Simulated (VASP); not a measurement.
# H22SO10 in VASP: further runs

H22SO10 is run at these levels: PBE+D3(BJ); tasks: single point.

Everything below comes from runs of VASP 6.6.1. Logs are shortened: lines on timing, memory, paths and dates and some standing lists are left out, and cuts for length are marked.

### 1 The cell of the first run

The cell holds a disordered packing, 33 atoms: a = 7.114 Å, b = 7.114 Å, c = 7.114 Å, α = 90.00°, β = 90.00°, γ = 90.00°.

### 2 Single point, PBE+D3(BJ)

INCAR

```
PREC = Accurate
ENCUT = 520
EDIFF = 1E-6
ISMEAR = -1
SIGMA = 0.02
LREAL = Auto
LASPH = True
NELM = 60
ALGO = Normal
ISIF = 2
LWAVE = False
LCHARG = False
GGA = PE
IVDW = 12
NBANDS = 66
```

KPOINTS

```
regular mesh
0
Gamma
  1 1 1
```

POSCAR

```
H22SO10
1.0
    7.1137870000      0.0000000000      0.0000000000
    0.0000000000      7.1137870000      0.0000000000
    0.0000000000      0.0000000000      7.1137870000
O H S
10 22 1
Direct
   -0.0809976458      0.6232967054      1.0963640042
    0.4907512693      0.6570621246      0.5883785950
    0.4434909282      0.1667747432      0.5492714359
    0.0509433302      0.0957155450      0.9148291901
    0.1026879214      0.8127879005      0.5916398678
    0.0422840886      0.3707308077      0.4280420541
    0.6875803282      0.0611207505      0.1129496849
    0.6843049982      0.3599489273      0.3250167597
    0.2254776535      0.8322993084      0.1902221700
    0.8969905902      0.5509442439      0.7295692154
    0.0343698792      0.6974203754      1.1128531119
   -0.1029971800      0.6036868970      0.9622722750
    0.5999055074      0.6186718832      0.5149156139
    0.4780576084      0.5668570060      0.6841784833
    0.5588584533      0.2197141972      0.5235186266
    0.4830619753      0.0341871355      0.5140300096
   -0.0478085723      0.1506792374      0.9972606714
    0.1487252851      0.0384886418      1.0011545187
    0.0755715627      0.9455020230      0.5721987459
    0.2358237603      0.7937122661      0.6264595777
    0.1387587230      0.3269847692      0.5125118309
    0.0795919248      0.4939563133      0.4088117904
    0.6564576645      0.1688270959      0.1667747432
    0.6426253696     -0.0283393360      0.2056569869
    0.8135048182      0.3598224125      0.3579528035
    0.6746476947      0.4819092840      0.2545198500
    0.2110408985      0.7850530245      0.3116764671
    0.3023143650      0.7449759179      0.1232957917
    0.9722810087      0.4467943727      0.6816903570
    0.9934230530      0.6533229066      0.6750553538
    0.2833090167      0.2724849648      0.9581535123
    0.5538822009      0.3212775418      0.9686964201
    0.4077434424      0.4352252886      0.9498457010
```

Potentials or basis: VASP PAW PBE potentials, release 64 (O, H, S).

Run with:

```
$ cat potpaw_PBE.64/O/POTCAR potpaw_PBE.64/H/POTCAR potpaw_PBE.64/S/POTCAR > POTCAR
$ mpirun -np 1 vasp_gam > vasp.out
```

OUTCAR:

```text
PREC = Accurate
   ENCUT = 520
   EDIFF = 1E-6
   ISMEAR = -1
   LREAL = Auto
   LASPH = True
   NELM = 60
   ISIF = 2
   GGA = PE
   IVDW = 12
 IVDW          = 12

 ion  position               nearest neighbor table
   1  0.919  0.623  0.096-  12 0.98  11 0.98
   2  0.491  0.657  0.588-  14 0.94  13 0.98
   3  0.443  0.167  0.549-  15 0.92  16 1.02
   4  0.051  0.096  0.915-  17 1.00  18 1.01
   5  0.103  0.813  0.592-  19 0.97  20 0.99
   6  0.042  0.371  0.428-  22 0.93  21 0.96
   7  0.688  0.061  0.113-  23 0.88  24 0.97
   8  0.684  0.360  0.325-  25 0.95  26 1.00
   9  0.225  0.832  0.190-  27 0.93  28 0.95
  10  0.897  0.551  0.730-  29 0.98  30 1.07
  11  0.034  0.697  0.113-   1 0.98
  12  0.897  0.604  0.962-   1 0.98
  13  0.600  0.619  0.515-   2 0.98
  14  0.478  0.567  0.684-   2 0.94
  15  0.559  0.220  0.524-   3 0.92
  16  0.483  0.034  0.514-   3 1.02
[... 14 lines left out ...]
  31  0.283  0.272  0.958-  33 1.46
  32  0.554  0.321  0.969-  33 1.33
  33  0.408  0.435  0.950-  32 1.33  31 1.46

  LATTYP: Found a simple cubic cell.
 ALAT       =     7.1137870000

  Lattice vectors:

 A1 = (   7.1137870000,   0.0000000000,   0.0000000000)
 A2 = (   0.0000000000,   7.1137870000,   0.0000000000)
 A3 = (   0.0000000000,   0.0000000000,   7.1137870000)

Analysis of symmetry for initial positions (statically):
=====================================================================
 Subroutine PRICEL returns:
 Original cell was already a primitive cell.

 Routine SETGRP: Setting up the symmetry group for a
 simple cubic supercell.

 Subroutine GETGRP returns: Found  1 space group operations
 (whereof  1 operations were pure point group operations)
 out of a pool of 48 trial point group operations.

The static configuration has the point symmetry C_1 .

Analysis of symmetry for dynamics (positions and initial velocities):
=====================================================================
 Subroutine PRICEL returns:
 Original cell was already a primitive cell.

 Routine SETGRP: Setting up the symmetry group for a
 simple cubic supercell.

 Subroutine GETGRP returns: Found  1 space group operations
 (whereof  1 operations were pure point group operations)
 out of a pool of 48 trial point group operations.

The dynamic configuration has the point symmetry C_1 .

 Subroutine INISYM returns: Found  1 space group operations
 (whereof  1 operations are pure point group operations),
 and found     1 'primitive' translations

----------------------------------------------------------------------------------------

                                     Primitive cell

  volume of cell :     360.0001

  direct lattice vectors                    reciprocal lattice vectors
     7.113787000  0.000000000  0.000000000     0.140572103  0.000000000  0.000000000
     0.000000000  7.113787000  0.000000000     0.000000000  0.140572103  0.000000000
     0.000000000  0.000000000  7.113787000     0.000000000  0.000000000  0.140572103

  length of vectors
     7.113787000  7.113787000  7.113787000     0.140572103  0.140572103  0.140572103

  position of ions in fractional coordinates (direct lattice)
     0.919002354  0.623296705  0.096364004
     0.490751269  0.657062125  0.588378595
     0.443490928  0.166774743  0.549271436
     0.050943330  0.095715545  0.914829190
     0.102687921  0.812787900  0.591639868
     0.042284089  0.370730808  0.428042054
[... 25 lines left out ...]
     0.553882201  0.321277542  0.968696420
     0.407743442  0.435225289  0.949845701

  ion indices of the primitive-cell ions
   primitive index   ion index
                 1           1
                 2           2
                 3           3
                 4           4
                 5           5
                 6           6
[... 25 lines left out ...]
                32          32
                33          33

----------------------------------------------------------------------------------------

 KPOINTS: regular mesh

Automatic generation of k-mesh.
 Grid dimensions read from file:
[... 44 lines left out ...]
   TEBEG  =    0.0;   TEEND  =   0.0 temperature during run
   PSTRESS=    0.0 pullay stress
   NELECT =      88.0000    total number of electrons
   NUPDOWN=      -1.0000    fix difference up-down
   EMIN   =  10.00;   EMAX   =-10.00  energy-range for DOS
   EFERMI =   0.00;   METHOD = LEGACY
   ISMEAR =    -1;   SIGMA  =   0.02  broadening in eV -4-tet -1-fermi 0-gaus
   EFERMI_NEDOS =   21; number of points for ismear=-14 and -15
   IALGO  =     38    algorithm
   IMIX   =      4    mixing-type and parameters
     AMIX     =   0.40;   BMIX     =  1.00
     AMIX_MAG =   1.60;   BMIX_MAG =  1.00
  volume/ion in A,a.u.               =      10.91        73.62
  Fermi-wavevector in a.u.,A,eV,Ry     =   1.023611  1.934344 14.255900  1.047779
  Thomas-Fermi vector in A             =   2.157354
   LORBIT       =      0    0 simple, 1 ext, 2 COOP (PROOUT), +10 PAW based schemes
   GGA     = PE    functional components
   LHFCALC =     F    Hartree Fock is set to
   AEXX    =    0.0000 exact exchange contribution
   IVDW    =    12    specifies the selected vdW correction
   LEPSILON=     F    determine dielectric tensor
   LRPA    =     F    only Hartree local field effects (RPA)
 non-spin polarized calculation
  energy-cutoff  :      520.00
  volume of cell :      360.00
 maximum number of plane-waves:      4886
 NGX is ok and might be reduce to    54
   NGX = 27   NGY = 27   NGZ = 27

 number of electron      87.9999999 magnetization

 Free energy of the ion-electron system (eV)
  ---------------------------------------------------
  ext. energy  EPLUGINS =         0.00000000
  ---------------------------------------------------
  free energy    TOTEN  =      -154.59120588 eV

  energy without entropy =     -154.59120588  energy(sigma->0) =     -154.59120588

 E-fermi :  -2.3407     XC(G=0):  -6.6902

 val. band max:       -2.9252490713   @ k =   0.0000   0.0000   0.0000
 cond. band min:       0.8104336814   @ k =   0.0000   0.0000   0.0000
 fundamental gap:      3.7356827527
 Fermi energy:        -2.3407095348

 k-point     1 :       0.0000    0.0000    0.0000
  band No.  band energies     occupation
      1     -23.3497      2.00000
      2     -23.2454      2.00000
      3     -23.0789      2.00000
      4     -22.5114      2.00000
      5     -22.1520      2.00000
      6     -22.0519      2.00000
[... 48 lines left out ...]
     55       5.5672      0.00000
     56       5.7635      0.00000
 [bands above 56 left out]

------------------------ aborting loop because EDIFF is reached ----------------------------------------

 Edisp (eV)   -1.19027

 E8    (eV) :    -0.2595

  FORCE on cell =-STRESS in cart. coord.  units (eV):
  Direction    XX          YY          ZZ          XY          YZ          ZX
  --------------------------------------------------------------------------------------
  -------------------------------------------------------------------------------------
  Total       2.36772     7.84622     6.81524     0.64540     1.04541    -1.31942
  in kB      10.53753    34.91953    30.33117     2.87233     4.65258    -5.87206
  external pressure =       25.26 kB  Pullay stress =        0.00 kB

 VOLUME and BASIS-vectors are now :
 -----------------------------------------------------------------------------
  energy-cutoff  :      520.00
  volume of cell :      360.00
      direct lattice vectors                 reciprocal lattice vectors
     7.113787000  0.000000000  0.000000000     0.140572103  0.000000000  0.000000000
     0.000000000  7.113787000  0.000000000     0.000000000  0.140572103  0.000000000
     0.000000000  0.000000000  7.113787000     0.000000000  0.000000000  0.140572103

 POSITION                                       TOTAL-FORCE (eV/Angst)
 -----------------------------------------------------------------------------------
      6.53759      4.43400      0.68551        -0.341241     -0.164279      1.165564
      3.49110      4.67420      4.18560        -0.148448      1.987410     -1.955693
      3.15490      1.18640      3.90740        -1.991957     -3.756585      0.198369
      0.36240      0.68090      6.50790         1.031728      0.192574      0.859267
      0.73050      5.78200      4.20880         0.902535     -0.229154     -0.622075
      0.30080      2.63730      3.04500        -0.223489     -2.350340      0.355157
[... 25 lines left out ...]
      3.94020      2.28550      6.89110         0.560511     -0.184206     -0.112493
      2.90060      3.09610      6.75700        -1.605187     -1.171248      0.290521
 -----------------------------------------------------------------------------------
    total drift:                                0.007065      0.000622      0.001557

  FREE ENERGIE OF THE ION-ELECTRON SYSTEM (eV)
  ---------------------------------------------------
  free  energy   TOTEN  =      -155.7814731193 eV

  energy  without entropy=     -155.7814731193  energy(sigma->0) =     -155.78147312
```

Wall time 39 s (1 thread of Intel Xeon Platinum 8488C (Sapphire Rapids), shared host); peak memory 0.37 GiB.

Results:

```yaml
Free_energy: -155.7815 eV
Pressure: 2.5 GPa
Largest_force: 6.580 eV/Å
Band_gap_on_the_k_mesh: 3.74 eV
Dispersion_energy_per_atom: -0.036 eV
```

Forces on the atoms (eV/Å):
```
O   -0.341 -0.164  1.166
O   -0.148  1.987 -1.956
O   -1.992 -3.757  0.198
O    1.032  0.193  0.859
O    0.903 -0.229 -0.622
O   -0.223 -2.350  0.355
O    1.278 -5.636 -2.642
O   -1.781  1.738 -0.874
O   -0.017  1.528 -1.869
O    1.755  1.234 -0.835
H   -0.521  0.156 -0.277
H    0.227 -0.108 -0.628
H   -0.055 -0.117  0.273
H   -0.081 -1.545  1.577
H    2.593  2.410 -0.736
H   -1.132  1.161  0.661
H    0.569 -0.739 -0.269
H   -1.506  0.385 -0.592
H    0.155 -0.042  0.474
H   -0.131  0.437 -0.203
H    0.711 -0.850  0.146
H    0.495  2.666 -0.922
H   -1.323  5.775  2.862
H    0.178 -0.448 -0.333
H    1.884 -0.191  0.498
H    0.102 -1.094  0.378
H   -0.198 -0.661  2.402
H    0.874 -0.795 -0.424
H   -0.757 -0.657  0.324
H   -2.185 -0.558  1.081
H    0.680  1.628 -0.250
H    0.561 -0.184 -0.112
S   -1.605 -1.171  0.291
```

Levels at points of the mesh, in eV from the valence-band top:
```tsv
k point	band 41	band 42	band 43	band 44	band 45	band 46	band 47	band 48
(0.00, 0.00, 0.00)	-0.64	-0.33	-0.18	0.00	3.74	5.40	6.18	6.26
```

Caveat: the k points lie up to 0.88 Å⁻¹ apart.

### 3 Single point, PBE+D3(BJ)

INCAR

```
PREC = Accurate
ENCUT = 520
EDIFF = 1E-6
ISMEAR = -1
SIGMA = 0.02
LREAL = Auto
LASPH = T
NELM = 80
ALGO = Normal
ISIF = 2
LWAVE = F
LCHARG = F
GGA = PE
IVDW = 12
NBANDS = 66
```

KPOINTS is that of step 2.

POSCAR

```
H22SO10
1.0
    7.1137870000      0.0000000000      0.0000000000
    0.0000000000      7.1137870000      0.0000000000
    0.0000000000      0.0000000000      7.1137870000
O H S
10 22 1
Direct
   -0.1580592728      0.6565982366      1.1093528665
    0.5165603075      0.6215395541      0.5569045011
    0.3796711934      0.1315333169      0.5332883877
    0.0189491195      0.1407970185      0.8718703554
    0.1392226110      0.8275339141      0.6128521981
    0.0947737119      0.3314409048      0.4225878565
    0.6267828936      0.0192443209      0.1555852038
    0.7272497757      0.3388912263      0.3438112499
    0.2156938351      0.7057000723      0.2345304969
    0.8787162168      0.5404153934      0.7069230496
   -0.0168545952      0.6361028240      1.1296374210
   -0.1330374384      0.6235919068      0.9845529533
    0.6600141387      0.5844425761      0.5648187105
    0.4736577016      0.5526873380      0.6630223817
    0.4636489678      0.2336870643      0.5009146324
    0.4454308233      0.0192443209      0.4962757530
   -0.0737581825      0.1062443956      0.9547938391
    0.1159298135      0.0490877784      0.8824132631
    0.0776520298      0.9400759399      0.5563422127
    0.2563051157      0.8845077875      0.6422177105
    0.2019880550      0.2792324257      0.4902592670
    0.1050073611      0.3368529308      0.2826342706
    0.6726796852      0.1098711558      0.2486579933
    0.7361339326     -0.0592792559      0.1684194368
    0.8337190866      0.3609891609      0.4292650314
    0.7313544811      0.4308113245      0.2422619626
    0.2244374199      0.6946651622      0.3847599036
    0.3447390258      0.7646419551      0.2268412029
    0.8704365200      0.3936581177      0.7182531611
    0.9857899878      0.5926379297      0.6325041782
    0.2602270774      0.3690579996      0.9711002030
    0.4464851140      0.2860220583      0.8380768218
    0.4478064918      0.4180754920      0.9674734428
```

Potentials or basis: VASP PAW PBE potentials, release 64 (O, H, S).

Run with:

```
$ cat potpaw_PBE.64/O/POTCAR potpaw_PBE.64/H/POTCAR potpaw_PBE.64/S/POTCAR > POTCAR
$ mpirun -np 1 vasp_gam > vasp.out
```

It took 38 s on 1 thread of Intel Xeon Platinum 8488C (Sapphire Rapids), shared host; peak memory 0.38 GiB.

Results (log left out):

| Property | Result |
| --- | --- |
| Free energy | -155.8606 eV |
| Pressure | 0.1 GPa |
| Largest force | 3.814 eV/Å |
| Band gap on the k mesh | 3.63 eV |
| Dispersion energy per atom | -0.036 eV |

Forces in eV/Å, atoms in the order of the input:
```
O    2.218 -0.265  1.918
O    2.689  0.201 -1.076
O    0.003  0.124  0.759
O    1.570  1.893 -2.063
O   -1.485  0.630 -0.741
O   -1.221  0.759 -0.792
O    0.235  0.031  0.382
O   -0.429 -0.748  0.588
O    2.029  0.527  3.186
O   -0.551 -1.864  0.320
H   -1.057  0.904  1.444
H   -1.132 -0.441 -3.452
H   -2.254  0.898 -0.132
H   -0.796 -0.423  1.407
H    0.710  0.374 -0.336
H    0.396 -0.449 -0.469
H   -2.479 -0.996  2.136
H    0.611 -0.777  0.074
H   -0.055 -0.920  0.260
H    1.430 -0.010  0.581
H    0.141 -0.400 -0.901
H    0.665 -0.311  1.579
H   -0.603  1.297  0.028
H    0.339 -1.643 -0.600
H    0.160  0.002 -0.649
H    0.187  0.465  0.015
H   -0.803 -0.033 -2.732
H   -1.137 -0.508 -0.758
H    1.161  2.823 -0.512
H   -0.372 -1.048  0.599
H    0.405  0.544  0.341
H    0.684 -0.846 -0.745
S   -1.259  0.207  0.343
```

Stress tensor (GPa, compression positive):
```
 0.10 -0.97 -1.30
-0.97 -0.52  1.04
-1.30  1.04  0.76
```

Levels at points of the mesh, in eV from the valence-band top:
| k point | band 40 | band 41 | band 42 | band 43 | band 44 | band 45 | band 46 | band 47 | band 48 | band 49 |
| --- | --- | --- | --- | --- | --- | --- | --- | --- | --- | --- |
| (0.00, 0.00, 0.00) | -1.00 | -0.79 | -0.63 | -0.27 | 0.00 | 3.63 | 5.27 | 6.49 | 6.70 | 6.82 |

Caveat: the k points lie up to 0.88 Å⁻¹ apart.

### 4 Single point, PBE+D3(BJ)

INCAR

```
SYSTEM = H22SO10
PREC = Accurate ; ENCUT = 520
EDIFF = 1E-7 ; ISMEAR = -1
SIGMA = 0.02 ; LREAL = Auto
LASPH = .True. ; NELM = 60
ALGO = Normal ; ISIF = 2
LWAVE = .False. ; LCHARG = .False.
GGA = PE ; IVDW = 12
NBANDS = 66
```

KPOINTS

```
Automatic mesh
0
Gamma
  1 1 1
  0 0 0
```

POSCAR

```
H22SO10
1.0
    7.1137870000      0.0000000000      0.0000000000
    0.0000000000      7.1137870000      0.0000000000
    0.0000000000      0.0000000000      7.1137870000
O H S
10 22 1
Direct
   -0.2278252076      0.6731014015      1.1779239384
    0.5438172383      0.5874648763      0.5217052464
    0.4236421473      0.1423995405      0.5474721130
    0.0008574898      0.1845289998      0.8335082285
    0.1524645031      0.8184107846      0.6305221115
    0.1446627514      0.2895504181      0.3368951024
    0.5958710881      0.0246704041      0.1826031620
    0.7534805301      0.2930506635      0.3377525923
    0.2480394760      0.7115338145      0.2833090167
    0.8824694920      0.4641831418      0.6563873785
   -0.1172511912      0.6907713149      1.2506840590
   -0.2045886389      0.6705008176      1.0465452508
    0.6451697246      0.5061860863      0.5571715881
    0.4732500425      0.6206680071      0.6283573011
    0.4801380755      0.2443424297      0.4958821511
    0.4744589626      0.0549496351      0.4658981215
   -0.1338386994      0.1555430321      0.8717860121
    0.0072394633      0.1009026556      0.7186889346
    0.2242687334      0.8115508659      0.5110920527
    0.2436255120      0.7852357682      0.7321838565
    0.2343899248      0.2150190890      0.4163745696
    0.1947767061      0.2840821633      0.2113079855
    0.6749569533      0.1241111099      0.2537607606
    0.6576244130     -0.0909501507      0.1789482873
    0.8538771262      0.3237375536      0.4288433151
    0.7814122070      0.3784060445      0.2388601177
    0.2981815452      0.5992026469      0.2569376902
    0.3236953819      0.8036788282      0.2106894682
    0.9526571431      0.3443875955      0.7093830614
    0.9861554753      0.5640736783      0.6717659666
    0.4916509308      0.2728504522      0.8076289043
    0.5435360941      0.2754791506      1.0434526645
    0.4383319321      0.3836774984      0.9383890746
```

Run with:

```
$ cat potpaw_PBE.64/O/POTCAR potpaw_PBE.64/H/POTCAR potpaw_PBE.64/S/POTCAR > POTCAR
$ mpirun -np 1 vasp_gam > vasp.out
```

It took 43 s on 1 thread of Intel Xeon Platinum 8488C (Sapphire Rapids), shared host; peak memory 0.4 GiB.

Results (log left out):

```yaml
Free_energy: -155.8041 eV
Pressure: 3.4 GPa
Largest_force: 5.870 eV/Å
Band_gap_on_the_k_mesh: 3.77 eV
Dispersion_energy_per_atom: -0.037 eV
```

Forces in eV/Å, atoms in the order of the input:
```
O   -1.713 -0.290  0.512
O   -0.391  0.256 -2.056
O   -2.558 -1.424  2.978
O   -1.843 -1.972 -0.813
O    0.593 -0.270  1.188
O    0.175 -0.181  0.794
O   -1.461  2.502  0.203
O   -0.030 -0.378  1.101
O   -1.765  5.598 -0.017
O    2.421  0.468  0.543
H    1.366  0.210  0.218
H    0.759 -0.075 -1.078
H    0.961 -0.170  0.703
H   -0.534  0.126  1.465
H    1.942  4.261 -1.313
H    1.031 -2.876 -1.849
H    1.520  0.402  0.027
H    0.687  0.125  1.102
H   -0.325 -0.485  0.055
H   -0.778  0.556 -0.880
H   -0.428  0.411 -0.387
H    0.168 -0.215 -0.642
H   -0.144 -1.000 -0.403
H    1.401 -2.255  0.149
H   -0.002 -0.092  0.039
H    0.003  1.133 -1.005
H    2.065 -4.650 -0.586
H   -0.351 -0.484  0.477
H   -0.940  1.587 -0.057
H   -1.544 -0.984 -0.653
H    0.130 -1.182 -1.983
H    0.502 -0.523  1.167
S   -0.917  1.869  1.002
```

Stress tensor (GPa, compression positive):
```
 1.48 -2.38 -0.85
-2.38  5.37  0.31
-0.85  0.31  3.34
```

Levels at points of the mesh, in eV from the valence-band top:
```tsv
k point	band 40	band 41	band 42	band 43	band 44	band 45	band 46	band 47	band 48	band 49
(0.00, 0.00, 0.00)	-0.77	-0.64	-0.53	-0.48	0.00	3.77	5.61	6.00	6.75	6.84
```

Caveat: the k points lie up to 0.88 Å⁻¹ apart.

### 5 Overview

| cell | gap on the mesh (eV) | pressure (GPa) | largest force (eV/Å) |
| --- | --- | --- | --- |
| as given, atomic positions A | 3.74 | 2.5 | 6.58 |
| as given, atomic positions B | 3.63 | 0.1 | 3.81 |
| as given, atomic positions C | 3.77 | 3.4 | 5.87 |

Alike in all rows: task single point; level PBE+D3(BJ); potentials or basis VASP PAW PBE potentials, release 64 (O, H, S); no spin polarisation; k mesh 1 × 1 × 1; cutoff (eV) 520; smearing fermi-dirac 0.02 eV.

Caveats: all runs use coarse meshes.

Total energies depend on the potentials used, so only differences within one code and one set of settings carry meaning.
